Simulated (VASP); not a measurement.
# B3As5 (P-62m) in VASP: single point with PBE

Aim: the single point of B3As5 with PBE.

Program: VASP 6.6.1. These are calculated values, not measurements. Logs are shortened: lines on timing, memory, paths and dates and some standing lists are left out, and cuts for length are marked.

## (1) The cell of the first run

It takes space group P-62m (No. 189, hexagonal). The conventional cell has a = 7.239 Å, b = 7.239 Å, c = 3.048 Å, α = 90.00°, β = 90.00°, γ = 120.00°. B (site symmetry m2m) has 2 B at 1.74 Å and 4 As at 2.29 Å within 2.3 Å. As (site symmetry -6) has 5 As at 2.66 to 3.05 Å within 3.5 Å. As (site symmetry m2m) has 4 B at 2.29 Å and 4 As at 2.66 to 3.05 Å within 3.1 Å.

The cell was generated, and may not be a known phase.

## (2) Single point, PBE

File INCAR:

```
PREC = Accurate ; ENCUT = 500
EDIFF = 1E-6 ; ISMEAR = 0
SIGMA = 0.2 ; LREAL = False
LASPH = True ; NELM = 120
ALGO = Normal ; ISIF = 2
LWAVE = False ; LCHARG = False
GGA = PE ; NBANDS = 27
GGA_COMPAT = False
```

File KPOINTS:

```
regular mesh
0
Gamma
  3 3 4
```

File POSCAR:

```
B3As5
1.0
    7.2388984847      0.0000000031      0.0000000000
   -3.6194492450      6.2690699816      0.0000000000
    0.0000000000      0.0000000000      3.0484928647
B As
3 5
Direct
    0.0000000000      0.8608556440      0.0000000000
    0.1391443560      0.1391443560      0.0000000000
    0.8608556440      0.0000000000      0.0000000000
    0.6666666667      0.3333333333      0.5000000000
    0.3333333333      0.6666666667      0.5000000000
    0.0000000000      0.2724227717      0.5000000000
    0.2724227717      0.0000000000      0.5000000000
    0.7275772283      0.7275772283      0.5000000000
```

Potentials or basis: VASP PAW PBE potentials, release 64 (B, As).

On the command line:

```bash
$ cat potpaw_PBE.64/B/POTCAR potpaw_PBE.64/As/POTCAR > POTCAR
$ mpirun -np 1 vasp_std > vasp.out
```

OUTCAR:

```text
PREC = Accurate
   ENCUT = 500
   EDIFF = 1E-6
   ISMEAR = 0
   LREAL = False
   LASPH = True
   NELM = 120
   ISIF = 2
   GGA = PE

 ion  position               nearest neighbor table
   1  0.000  0.861  0.000-   3 1.74   2 1.74   8 2.29   8 2.29   7 2.29   7 2.29
   2  0.139  0.139  0.000-   1 1.74   3 1.74   7 2.29   7 2.29   6 2.29   6 2.29
   3  0.861  0.000  0.000-   1 1.74   2 1.74   8 2.29   8 2.29   6 2.29   6 2.29
   4  0.667  0.333  0.500-   6 2.66   7 2.66   8 2.66
   5  0.333  0.667  0.500-   7 2.66   6 2.66   8 2.66
   6  0.000  0.272  0.500-   2 2.29   2 2.29   3 2.29   3 2.29   4 2.66   5 2.66
   7  0.272  0.000  0.500-   2 2.29   2 2.29   1 2.29   1 2.29   5 2.66   4 2.66
   8  0.728  0.728  0.500-   3 2.29   3 2.29   1 2.29   1 2.29   4 2.66   5 2.66

  LATTYP: Found a hexagonal cell.
 ALAT       =     7.2388984847
 C/A-ratio  =     0.4211266218

  Lattice vectors:

 A1 = (   7.2388984847,   0.0000000031,   0.0000000000)
 A2 = (  -3.6194492450,   6.2690699816,   0.0000000000)
 A3 = (   0.0000000000,   0.0000000000,   3.0484928647)

Analysis of symmetry for initial positions (statically):
=====================================================================
 Subroutine PRICEL returns:
 Original cell was already a primitive cell.

 Routine SETGRP: Setting up the symmetry group for a
 hexagonal supercell.

 Subroutine GETGRP returns: Found 12 space group operations
 (whereof 12 operations were pure point group operations)
 out of a pool of 24 trial point group operations.

The static configuration has the point symmetry D_3h.

Analysis of symmetry for dynamics (positions and initial velocities):
=====================================================================
 Subroutine PRICEL returns:
 Original cell was already a primitive cell.

 Routine SETGRP: Setting up the symmetry group for a
 hexagonal supercell.

 Subroutine GETGRP returns: Found 12 space group operations
 (whereof 12 operations were pure point group operations)
 out of a pool of 24 trial point group operations.

The dynamic configuration has the point symmetry D_3h.

 Subroutine INISYM returns: Found 12 space group operations
 (whereof 12 operations are pure point group operations),
 and found     1 'primitive' translations

----------------------------------------------------------------------------------------

                                     Primitive cell

  volume of cell :     138.3441

  direct lattice vectors                    reciprocal lattice vectors
     7.238898485  0.000000003  0.000000000     0.138142564  0.079756647  0.000000000
    -3.619449245  6.269069982  0.000000000    -0.000000000  0.159513293  0.000000000
     0.000000000  0.000000000  3.048492865     0.000000000  0.000000000  0.328030947

  length of vectors
     7.238898485  7.238898485  3.048492865     0.159513293  0.159513293  0.328030947

  position of ions in fractional coordinates (direct lattice)
     0.000000000  0.860855644  0.000000000
     0.139144356  0.139144356  0.000000000
     0.860855644  0.000000000  0.000000000
     0.666666667  0.333333333  0.500000000
     0.333333333  0.666666667  0.500000000
     0.000000000  0.272422772  0.500000000
     0.272422772  0.000000000  0.500000000
     0.727577228  0.727577228  0.500000000

  ion indices of the primitive-cell ions
   primitive index   ion index
                 1           1
                 2           2
                 3           3
                 4           4
                 5           5
                 6           6
                 7           7
                 8           8

----------------------------------------------------------------------------------------

 KPOINTS: regular mesh

Automatic generation of k-mesh.
 Grid dimensions read from file:
 generate k-points for:    3    3    4

 Generating k-lattice:

  Cartesian coordinates                     Fractional coordinates (reciprocal lattice)
     0.046047521  0.026585549  0.000000000     0.333333333  0.000000000  0.000000000
    -0.000000000  0.053171098  0.000000000     0.000000000  0.333333333  0.000000000
     0.000000000  0.000000000  0.082007737     0.000000000  0.000000000  0.250000000

  Length of vectors
     0.053171098  0.053171098  0.082007737

  Shift w.r.t. Gamma in fractional coordinates (k-lattice)
     0.000000000  0.000000000  0.000000000

 Subroutine IBZKPT returns following result:
 ===========================================

 Found      9 irreducible k-points:

 Following reciprocal coordinates:
            Coordinates               Weight
  0.000000  0.000000  0.000000      1.000000
  0.333333 -0.000000  0.000000      6.000000
  0.333333  0.333333  0.000000      2.000000
  0.000000  0.000000  0.250000      2.000000
  0.333333 -0.000000  0.250000     12.000000
  0.333333  0.333333  0.250000      4.000000
  0.000000  0.000000  0.500000      1.000000
  0.333333 -0.000000  0.500000      6.000000
  0.333333  0.333333  0.500000      2.000000
   k-points           NKPTS =      9   k-points in BZ     NKDIM =      9   number of bands    NBANDS=     27
   number of dos      NEDOS =    301   number of ions     NIONS =      8
   total plane-waves  NPLWV =  69984
   dimension x,y,z NGX =    54 NGY =   54 NGZ =   24
   dimension x,y,z NGXF=   108 NGYF=  108 NGZF=   48
   ions per type =               3   5
   NGX,Y,Z   is equivalent  to a cutoff of  12.40, 12.40, 13.09 a.u.
   NGXF,Y,Z  is equivalent  to a cutoff of  24.80, 24.80, 26.18 a.u.
 SYSTEM =  unknown system
   PREC   = accura    normal or accurate (medium, high low for compatibility)
   ISTART =      0    job   : 0-new  1-cont  2-samecut
   ICHARG =      2    charge: 1-file 2-atom 10-const
   ISPIN  =      1    spin polarized calculation?
   LNONCOLLINEAR =      F non collinear calculations
   LSORBIT =      F    spin-orbit coupling
   LASPH  =      T    aspherical Exc in radial PAW
   ENCUT  =  500.0 eV  36.75 Ry    6.06 a.u.  13.20 13.20  5.56*2*pi/ulx,y,z
   NELM   =    120;   NELMIN=  2; NELMDL= -5     # of ELM steps
   EDIFF  = 0.1E-05   stopping-criterion for ELM
   LREAL  =      F    real-space projection
[... 7 lines left out ...]
   TEBEG  =    0.0;   TEEND  =   0.0 temperature during run
   PSTRESS=    0.0 pullay stress
   NELECT =      34.0000    total number of electrons
   NUPDOWN=      -1.0000    fix difference up-down
   EMIN   =  10.00;   EMAX   =-10.00  energy-range for DOS
   EFERMI =   0.00;   METHOD = LEGACY
   ISMEAR =     0;   SIGMA  =   0.20  broadening in eV -4-tet -1-fermi 0-gaus
   EFERMI_NEDOS =   21; number of points for ismear=-14 and -15
   IALGO  =     38    algorithm
   IMIX   =      4    mixing-type and parameters
     AMIX     =   0.40;   BMIX     =  1.00
     AMIX_MAG =   1.60;   BMIX_MAG =  1.00
  volume/ion in A,a.u.               =      17.29       116.70
  Fermi-wavevector in a.u.,A,eV,Ry     =   1.025449  1.937818 14.307156  1.051546
  Thomas-Fermi vector in A             =   2.159290
   LORBIT       =      0    0 simple, 1 ext, 2 COOP (PROOUT), +10 PAW based schemes
   GGA     = PE    functional components
   LHFCALC =     F    Hartree Fock is set to
   AEXX    =    0.0000 exact exchange contribution
   IVDW    =     0    specifies the selected vdW correction
   LEPSILON=     F    determine dielectric tensor
   LRPA    =     F    only Hartree local field effects (RPA)
 non-spin polarized calculation
 Gauss-broadening in eV      SIGMA  =   0.20
  energy-cutoff  :      500.00
  volume of cell :      138.34
 maximum number of plane-waves:      3525
 NGX is ok and might be reduce to    54

 number of electron      34.0000001 magnetization

 Free energy of the ion-electron system (eV)
  ---------------------------------------------------
  ext. energy  EPLUGINS =         0.00000000
  ---------------------------------------------------
  free energy    TOTEN  =       -37.30671438 eV

  energy without entropy =      -37.25961266  energy(sigma->0) =      -37.28316352

 E-fermi :   4.7285     XC(G=0):  -9.9346

 val. band max:        4.5778524503   @ k =   0.3333  -0.0000   0.0000
 cond. band min:       4.7930144030   @ k =   0.0000   0.0000   0.2500
 fundamental gap:      0.2151619527
 Fermi energy:         4.7285365828

 k-point     1 :       0.0000    0.0000    0.0000
  band No.  band energies     occupation
      1     -10.8824      2.00000
      2      -8.3400      2.00000
      3      -8.3400      2.00000
      4      -7.1737      2.00000
      5      -6.4377      2.00000
      6      -2.3474      2.00000
[... 19 lines left out ...]
     26       9.9666      0.00000
     27      10.5088      0.00000

 k-point     2 :       0.3333   -0.0000    0.0000
  band No.  band energies     occupation
      1     -10.7742      2.00000
      2      -8.8375      2.00000
      3      -8.4874      2.00000
      4      -6.5613      2.00000
      5      -6.1047      2.00000
      6      -3.6911      2.00000
[... 19 lines left out ...]
     26       9.9727      0.00000
     27      10.6031      0.00000

 k-point     3 :       0.3333    0.3333    0.0000
  band No.  band energies     occupation
      1     -10.7122      2.00000
      2      -8.8178      2.00000
      3      -8.8178      2.00000
      4      -5.9881      2.00000
      5      -5.9881      2.00000
      6      -4.4945      2.00000
[... 144 lines left out ...]
      1      -7.6238      2.00000
      2      -7.2473      2.00000
      3      -6.4764      2.00000
      4      -6.0353      2.00000
      5      -4.4686      2.00000
      6      -3.6924      2.00000
[... 19 lines left out ...]
     26       8.6791      0.00000
     27       8.8432      0.00000

 k-point     9 :       0.3333    0.3333    0.5000
  band No.  band energies     occupation
      1      -7.3952      2.00000
      2      -7.2424      2.00000
      3      -6.5513      2.00000
      4      -6.5513      2.00000
      5      -3.7728      2.00000
      6      -3.7728      2.00000
[... 19 lines left out ...]
     26       8.4406      0.00000
     27       9.1851      0.00000

------------------------ aborting loop because EDIFF is reached ----------------------------------------

  FORCE on cell =-STRESS in cart. coord.  units (eV):
  Direction    XX          YY          ZZ          XY          YZ          ZX
  --------------------------------------------------------------------------------------
  -------------------------------------------------------------------------------------
  Total        0.2717405      0.2717405      0.1216947      0.0000000     -0.0000000      0.0000000
  in kB        3.1470540      3.1470540      1.4093589      0.0000000     -0.0000000      0.0000000
  external PRESSURE =       2.5678223 kB  Pullay stress =       0.0000000 kB

 VOLUME and BASIS-vectors are now :
 -----------------------------------------------------------------------------
  energy-cutoff  :      500.00
  volume of cell :      138.34
      direct lattice vectors                 reciprocal lattice vectors
     7.238898485  0.000000003  0.000000000     0.138142564  0.079756647  0.000000000
    -3.619449245  6.269069982  0.000000000    -0.000000000  0.159513293  0.000000000
     0.000000000  0.000000000  3.048492865     0.000000000  0.000000000  0.328030947

 POSITION                                       TOTAL-FORCE (eV/Angst)
 -----------------------------------------------------------------------------------
     -3.11582      5.39676      0.00000         0.003064     -0.005307     -0.000000
      0.50363      0.87231      0.00000         0.003064      0.005307     -0.000000
      6.23165      0.00000      0.00000        -0.006128     -0.000000      0.000000
      3.61945      2.08969      1.52425         0.000000      0.000000     -0.000000
     -0.00000      4.17938      1.52425         0.000000      0.000000     -0.000000
     -0.98602      1.70784      1.52425        -0.011101      0.019228      0.000000
      1.97204      0.00000      1.52425         0.022202      0.000000     -0.000000
      2.63343      4.56123      1.52425        -0.011101     -0.019228     -0.000000
 -----------------------------------------------------------------------------------
    total drift:                                0.000000      0.000000      0.000000

  FREE ENERGIE OF THE ION-ELECTRON SYSTEM (eV)
  ---------------------------------------------------
  free  energy   TOTEN  =       -37.3067143787 eV

  energy  without entropy=      -37.2596126586  energy(sigma->0) =      -37.28316352
```

Run time: 56 s. Hardware: 1 thread of Intel Xeon 8481C, shared host; peak memory 0.25 GiB.

Results:

```yaml
Free_energy: -37.3067 eV
Pressure: 0.3 GPa
Largest_force: 0.022 eV/Å
Band_gap_on_the_k_mesh: zero (bands 17 and 18 overlap by 2.64 eV)
```

Forces in eV/Å, atoms in the order of the input:
```
B    0.003 -0.005  0.000
B    0.003  0.005  0.000
B   -0.006  0.000  0.000
As   0.000  0.000  0.000
As   0.000  0.000  0.000
As  -0.011  0.019  0.000
As   0.022  0.000  0.000
As  -0.011 -0.019  0.000
```

Caveat: the k points lie up to 0.52 Å⁻¹ apart, too coarse for converged energies and pressures of a metal.

The gap in the log of VASP goes by the Fermi energy; the results here count the filled bands.